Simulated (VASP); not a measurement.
# MnS (F-43m) in VASP: single point with PBE

Aim: the single point of MnS with PBE.

Everything below comes from runs of VASP 6.6.1. Logs are shortened: lines on timing, memory, paths and dates and some standing lists are left out, and cuts for length are marked.

### 1 The cell of the first run

It takes space group F-43m (No. 216, cubic). The conventional cell has a = 5.692 Å, b = 5.692 Å, c = 5.692 Å, α = 90.00°, β = 90.00°, γ = 90.00°. Within 3.3 Å of Mn (site symmetry -43m) lie 4 S at 2.46 Å. Within 3.3 Å of S (site symmetry -43m) lie 4 Mn at 2.46 Å.

### 2 Single point, PBE, collinear spin, ferromagnetic start (volume scaled by 1.05)

Input file INCAR:

```
SYSTEM = MnS
ALGO = Normal ; EDIFF = 1E-6
ENCUT = 520 ; GGA = PE
ISIF = 2 ; ISMEAR = -1
ISPIN = 2 ; LASPH = .True.
LCHARG = .True. ; LELF = .True.
LMAXMIX = 4 ; LORBIT = 11
LREAL = .False. ; LVHAR = .True.
LWAVE = .False. ; MAGMOM = 4 0
NBANDS = 20 ; NELM = 150
PREC = Accurate ; SIGMA = 0.05
```

Input file KPOINTS:

```
k-points
0
Gamma
  10 10 10
  0 0 0
```

Input file POSCAR:

```
MnS
1.0
    0.0000000000      2.8459097991      2.8459097991
    2.8459097991      0.0000000000      2.8459097991
    2.8459097991      2.8459097991      0.0000000000
Mn S
1 1
Direct
    0.0000000000      0.0000000000      0.0000000000
    0.7500000000      0.7500000000      0.7500000000
```

Potentials or basis: VASP PAW PBE potentials, release 64 (Mn_pv, S).

Launch:

```bash
> cat potpaw_PBE.64/Mn_pv/POTCAR potpaw_PBE.64/S/POTCAR > POTCAR
> mpirun -np 1 vasp_std > vasp.out
```

OUTCAR:

```text
SYSTEM = MnS
   EDIFF = 1E-6
   ENCUT = 520
   GGA = PE
   ISIF = 2
   ISMEAR = -1
   ISPIN = 2
   LASPH = .True.
   LORBIT = 11
   LREAL = .False.
   NELM = 150
   PREC = Accurate

 ion  position               nearest neighbor table
   1  0.000  0.000  0.000-   2 2.46   2 2.46   2 2.46   2 2.46
   2  0.750  0.750  0.750-   1 2.46   1 2.46   1 2.46   1 2.46

  LATTYP: Found a face centered cubic cell.
 ALAT       =     5.6918195982

  Lattice vectors:

 A1 = (   0.0000000000,   2.8459097991,   2.8459097991)
 A2 = (   2.8459097991,   0.0000000000,   2.8459097991)
 A3 = (   2.8459097991,   2.8459097991,   0.0000000000)

Analysis of symmetry for initial positions (statically):
=====================================================================
 Subroutine PRICEL returns:
 Original cell was already a primitive cell.

 Routine SETGRP: Setting up the symmetry group for a
 face centered cubic supercell.

 Subroutine GETGRP returns: Found 24 space group operations
 (whereof 24 operations were pure point group operations)
 out of a pool of 48 trial point group operations.

The static configuration has the point symmetry T_d .

Analysis of symmetry for dynamics (positions and initial velocities):
=====================================================================
 Subroutine PRICEL returns:
 Original cell was already a primitive cell.

 Routine SETGRP: Setting up the symmetry group for a
 face centered cubic supercell.

 Subroutine GETGRP returns: Found 24 space group operations
 (whereof 24 operations were pure point group operations)
 out of a pool of 48 trial point group operations.

The dynamic configuration has the point symmetry T_d .

Analysis of structural, dynamic, and magnetic symmetry:
=====================================================================
 Subroutine PRICEL returns:
 Original cell was already a primitive cell.

 Routine SETGRP: Setting up the symmetry group for a
 face centered cubic supercell.

 Subroutine GETGRP returns: Found 24 space group operations
 (whereof 24 operations were pure point group operations)
 out of a pool of 48 trial point group operations.

The overall configuration has the point symmetry T_d .

 Subroutine INISYM returns: Found 24 space group operations
 (whereof 24 operations are pure point group operations),
 and found     1 'primitive' translations

----------------------------------------------------------------------------------------

                                     Primitive cell

  volume of cell :      46.0992

  direct lattice vectors                    reciprocal lattice vectors
     0.000000000  2.845909799  2.845909799    -0.175690740  0.175690740  0.175690740
     2.845909799  0.000000000  2.845909799     0.175690740 -0.175690740  0.175690740
     2.845909799  2.845909799  0.000000000     0.175690740  0.175690740 -0.175690740

  length of vectors
     4.024724235  4.024724235  4.024724235     0.304305289  0.304305289  0.304305289

  position of ions in fractional coordinates (direct lattice)
     0.000000000  0.000000000  0.000000000
     0.750000000  0.750000000  0.750000000

  ion indices of the primitive-cell ions
   primitive index   ion index
                 1           1
                 2           2

----------------------------------------------------------------------------------------

 KPOINTS: k-points

Automatic generation of k-mesh.
 Grid dimensions read from file:
 generate k-points for:   10   10   10

 Generating k-lattice:

  Cartesian coordinates                     Fractional coordinates (reciprocal lattice)
    -0.017569074  0.017569074  0.017569074     0.100000000  0.000000000  0.000000000
     0.017569074 -0.017569074  0.017569074     0.000000000  0.100000000  0.000000000
     0.017569074  0.017569074 -0.017569074     0.000000000  0.000000000  0.100000000

  Length of vectors
     0.030430529  0.030430529  0.030430529

  Shift w.r.t. Gamma in fractional coordinates (k-lattice)
     0.000000000  0.000000000  0.000000000

 Subroutine IBZKPT returns following result:
 ===========================================

 Found     47 irreducible k-points:

 Following reciprocal coordinates:
            Coordinates               Weight
  0.000000  0.000000  0.000000      1.000000
  0.100000  0.000000  0.000000      8.000000
  0.200000  0.000000  0.000000      8.000000
  0.300000  0.000000  0.000000      8.000000
  0.400000  0.000000  0.000000      8.000000
  0.500000  0.000000  0.000000      4.000000
[... 16 lines left out ...]
  0.300000  0.300000  0.000000      6.000000
  0.400000  0.300000  0.000000     24.000000
 [... further k-points ...]
   k-points           NKPTS =     47   k-points in BZ     NKDIM =     47   number of bands    NBANDS=     20
   number of dos      NEDOS =    301   number of ions     NIONS =      2
   total plane-waves  NPLWV =  27000
   dimension x,y,z NGX =    30 NGY =   30 NGZ =   30
   dimension x,y,z NGXF=    60 NGYF=   60 NGZF=   60
   ions per type =               1   1
   NGX,Y,Z   is equivalent  to a cutoff of  12.39, 12.39, 12.39 a.u.
   NGXF,Y,Z  is equivalent  to a cutoff of  24.78, 24.78, 24.78 a.u.
 SYSTEM =  MnS
   PREC   = accura    normal or accurate (medium, high low for compatibility)
   ISTART =      0    job   : 0-new  1-cont  2-samecut
   ICHARG =      2    charge: 1-file 2-atom 10-const
   ISPIN  =      2    spin polarized calculation?
   LNONCOLLINEAR =      F non collinear calculations
   LSORBIT =      F    spin-orbit coupling
   LASPH  =      T    aspherical Exc in radial PAW
   ENCUT  =  520.0 eV  38.22 Ry    6.18 a.u.   7.48  7.48  7.48*2*pi/ulx,y,z
   NELM   =    150;   NELMIN=  2; NELMDL= -5     # of ELM steps
   EDIFF  = 0.1E-05   stopping-criterion for ELM
   LREAL  =      F    real-space projection
   EDIFFG = 0.1E-04   stopping-criterion for IOM
   NSW    =      0    number of steps for IOM
   IBRION =     -1    ionic relax: 0-MD 1-quasi-New 2-CG
   NFREE  =      0    steps in history (QN), initial steepest desc. (CG)
   ISIF   =      2    stress and relaxation
   ISYM   =      2    0-nonsym 1-usesym 2-fastsym
   POTIM  = 0.5000    time-step for ionic-motion
   TEBEG  =    0.0;   TEEND  =   0.0 temperature during run
   PSTRESS=    0.0 pullay stress
   NELECT =      19.0000    total number of electrons
   NUPDOWN=      -1.0000    fix difference up-down
   EMIN   =  10.00;   EMAX   =-10.00  energy-range for DOS
   EFERMI =   0.00;   METHOD = LEGACY
   ISMEAR =    -1;   SIGMA  =   0.05  broadening in eV -4-tet -1-fermi 0-gaus
   EFERMI_NEDOS =   21; number of points for ismear=-14 and -15
   IALGO  =     38    algorithm
   IMIX   =      4    mixing-type and parameters
     AMIX     =   0.40;   BMIX     =  1.00
     AMIX_MAG =   1.60;   BMIX_MAG =  1.00
  volume/ion in A,a.u.               =      23.05       155.55
  Fermi-wavevector in a.u.,A,eV,Ry     =   1.218321  2.302292 20.195195  1.484305
  Thomas-Fermi vector in A             =   2.353611
   LORBIT       =     11    0 simple, 1 ext, 2 COOP (PROOUT), +10 PAW based schemes
   GGA     = PE    functional components
   LHFCALC =     F    Hartree Fock is set to
   AEXX    =    0.0000 exact exchange contribution
   IVDW    =     0    specifies the selected vdW correction
   LEPSILON=     F    determine dielectric tensor
   LRPA    =     F    only Hartree local field effects (RPA)
 spin polarized calculation
  energy-cutoff  :      520.00
  volume of cell :       46.10
 maximum number of plane-waves:      1266
 NGX is ok and might be reduce to    30
   NGX = 15   NGY = 15   NGZ = 15

 number of electron      19.0000008 magnetization       4.9813576

 Free energy of the ion-electron system (eV)
  ---------------------------------------------------
  ext. energy  EPLUGINS =         0.00000000
  ---------------------------------------------------
  free energy    TOTEN  =       -14.08302823 eV

  energy without entropy =      -14.08018007  energy(sigma->0) =      -14.08160415

 E-fermi :   4.1289     XC(G=0):  -9.0859

 val. band max:        4.0863017805   @ k =   0.1000   0.0000   0.0000
 cond. band min:       4.1780912668   @ k =   0.0000   0.0000   0.0000
 fundamental gap:      0.0917894863
 Fermi energy:         4.1289221677

 spin component 1

 k-point     1 :       0.0000    0.0000    0.0000
  band No.  band energies     occupation
      1     -46.7143      1.00000
      2     -46.7143      1.00000
      3     -46.7143      1.00000
      4      -9.5564      1.00000
      5      -0.6408      1.00000
      6      -0.6408      1.00000
[... 12 lines left out ...]
     19      15.7651      0.00000
     20      16.5104      0.00000

 k-point     2 :       0.1000    0.0000    0.0000
  band No.  band energies     occupation
      1     -46.7146      1.00000
      2     -46.7144      1.00000
      3     -46.7144      1.00000
      4      -9.5031      1.00000
      5      -0.7259      1.00000
      6      -0.6174      1.00000
[... 498 lines left out ...]
 k-point    24 :       0.4000    0.3000    0.0000
  band No.  band energies     occupation
      1     -46.7163      1.00000
      2     -46.7151      1.00000
      3     -46.7151      1.00000
      4      -8.9129      1.00000
      5      -1.3933      1.00000
      6      -0.2661      1.00000
[... 12 lines left out ...]
     19      18.0231      0.00000
     20      18.6644      0.00000

 [... further k-points ...]

 spin component 2

 k-point     1 :       0.0000    0.0000    0.0000
  band No.  band energies     occupation
      1     -42.0588      1.00000
      2     -42.0587      1.00000
      3     -42.0587      1.00000
      4      -9.2605      1.00000
      5       0.9563      1.00000
      6       0.9563      1.00000
[... 12 lines left out ...]
     19      16.6584      0.00000
     20      17.4563      0.00000

 k-point     2 :       0.1000    0.0000    0.0000
  band No.  band energies     occupation
      1     -42.0591      1.00000
      2     -42.0588      1.00000
      3     -42.0588      1.00000
      4      -9.2105      1.00000
      5       0.7388      1.00000
      6       0.9643      1.00000
[... 498 lines left out ...]
 k-point    24 :       0.4000    0.3000    0.0000
  band No.  band energies     occupation
      1     -42.0617      1.00000
      2     -42.0599      1.00000
      3     -42.0598      1.00000
      4      -8.6597      1.00000
      5      -0.4757      1.00000
      6       0.8188      1.00000
[... 12 lines left out ...]
     19      18.8193      0.00000
     20      19.4154      0.00000

 [... further k-points ...]
[... 5 lines left out ...]
  --------------------------------------------------------------------------------------
  -------------------------------------------------------------------------------------
  Total       -0.3898763     -0.3898763     -0.3898763      0.0000000      0.0000000     -0.0000000
  in kB      -13.5501463    -13.5501463    -13.5501463      0.0000000      0.0000000     -0.0000000
  external PRESSURE =     -13.5501463 kB  Pullay stress =       0.0000000 kB

 VOLUME and BASIS-vectors are now :
 -----------------------------------------------------------------------------
  energy-cutoff  :      520.00
  volume of cell :       46.10
      direct lattice vectors                 reciprocal lattice vectors
     0.000000000  2.845909799  2.845909799    -0.175690740  0.175690740  0.175690740
     2.845909799  0.000000000  2.845909799     0.175690740 -0.175690740  0.175690740
     2.845909799  2.845909799  0.000000000     0.175690740  0.175690740 -0.175690740

 POSITION                                       TOTAL-FORCE (eV/Angst)
 -----------------------------------------------------------------------------------
      0.00000      0.00000      0.00000         0.000000      0.000000      0.000000
      4.26886      4.26886      4.26886        -0.000000     -0.000000     -0.000000
 -----------------------------------------------------------------------------------
    total drift:                                0.000001      0.000001      0.000001

  FREE ENERGIE OF THE ION-ELECTRON SYSTEM (eV)
  ---------------------------------------------------
  free  energy   TOTEN  =       -14.0830282313 eV

  energy  without entropy=      -14.0801800669  energy(sigma->0) =      -14.08160415

 total charge

# of ion       s       p       d       tot
------------------------------------------
    1        0.252   6.194   4.886  11.331
    2        1.314   2.435   0.000   3.749
--------------------------------------------------
tot          1.566   8.628   4.886  15.080

 magnetization (x)

# of ion       s       p       d       tot
------------------------------------------
    1        0.049   0.061   4.274   4.384
    2        0.012   0.078   0.000   0.090
--------------------------------------------------
tot          0.061   0.139   4.274   4.473
```

It took 50 s on 1 thread of Intel Xeon 6975P-C (Granite Rapids), shared host; peak memory 0.22 GiB.

What came out:

| Quantity | Value |
| --- | --- |
| Free energy | -14.0830 eV |
| Pressure | -1.4 GPa |
| Net moment | 4.98 μB per cell |
| Site moments | Mn +4.38; S +0.09 μB |
| Valence electrons inside the program's atomic spheres | Mn 11.33; S 3.75 |

Levels at points of the mesh, in eV from the Fermi level:
Spin up:
```csv
k point,band 9,band 10,band 11,band 12,band 13,band 14,band 15,band 16
"(0.00, 0.00, 0.00)",-3.24,0.05,0.05,0.05,0.75,5.73,5.73,5.73
"(0.50, 0.00, 0.00)",-3.15,-2.96,-0.90,-0.90,2.75,6.15,6.15,6.59
"(0.50, 0.50, 0.00)",-3.05,-2.77,-2.20,-2.20,2.66,4.17,8.70,10.29
```
Spin down:
```
           k point  band 3  band 4  band 5  band 6  band 7  band 8  band 9  band 10  band 11  band 12
(0.00, 0.00, 0.00)  -46.19  -13.39   -3.17   -3.17   -3.17    0.85    0.85     1.80     2.87     2.87
(0.50, 0.00, 0.00)  -46.19  -12.81   -4.95   -3.11   -3.11    0.91    0.97     0.97     1.98     1.98
(0.50, 0.50, 0.00)  -46.19  -12.63   -4.87   -3.23   -3.23    0.12    0.86     1.24     1.31     1.31
```

Caveat: a cell with one magnetic atom can't hold antiferromagnetic order, which such compounds often take; semilocal functionals often make such compounds metallic where correlation or magnetic order opens a gap, which also shifts bond lengths.
